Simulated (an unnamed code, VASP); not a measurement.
# Two plane-wave programs on Ge2Sb2Te5

```
Te Ge Sb
1.0
     4.23218    0.00000    0.00000
    -2.11609    3.66518    0.00000
     0.00000    0.00000   16.85017
Te Ge Sb
5 2 2
Direct
  0.00000 0.00000 0.00000
  0.66667 0.33333 0.19941
  0.33333 0.66667 0.42089
  0.66667 0.33333 0.57911
  0.33333 0.66667 0.80059
  0.33333 0.66667 0.10077
  0.66667 0.33333 0.89923
  0.00000 0.00000 0.31831
  0.00000 0.00000 0.68169
```

Alike in both runs: functional PBE; dispersion D3(BJ); k mesh 10 × 10 × 2; occupations gaussian, width 0.03 eV; no spin polarisation.

The unnamed code relaxed the structure, and its values are those at the end. VASP's run is a single point on that final structure, the one shown.

|  | VASP | unnamed code |
| --- | --- | --- |
| version | VASP 6.6.1 | unnamed code |
| potentials or method | VASP PAW PBE potentials, release 64 (Te, Ge_d, Sb) | scalar-relativistic, plane waves, PAW |
| plane-wave cutoff (eV) | 520 | 420 |
| valence electrons in the cell | 68 | 138 |

The unnamed code gave:

| Property | Result |
| --- | --- |
| gap on the k mesh at the Fermi level (eV) | 0.11 |
| least direct gap on the mesh (eV) | 0.11 |
| pressure (GPa) | 0.0 |
| rms of the force components (eV/Å) | 0.001 |

Task: Estimate VASP's values.

Result: gap on the k mesh at the Fermi level (eV): 0.11; least direct gap on the mesh (eV): 0.11; pressure (GPa): 0.0; rms of the force components (eV/Å): 0.009.

VASP's potentials hold 68 valence electrons a cell and the unnamed code's 138, so a difference there can come from the potentials and not from the codes. The unnamed code's warnings: dispersion switch in reach, relaxed geometry near dispersion switch.

Neither program's run includes spin-orbit coupling.

Run times:

|  | unnamed code | VASP |
| --- | --- | --- |
| wall time | 34 s | not given |
| run on | 8 threads | 1 core |
| processor | Intel Xeon Platinum 8259CL (Skylake/Cascade Lake) | AMD EPYC 7R43 (Zen 3) |
| launch command | `dft run input.yaml --threads 8 --pin off --max-ram 20480MiB --backend cpu --events-out ev --progress --plain --runs-dir out` | `mpirun -np 1 vasp_std > vasp.out` |

Each time is that of a single run on a host shared with other jobs, which can slow it. The unnamed code's time covers its whole relaxation, of 6 steps. The unnamed code was a development build. These times show the scale of the cost.
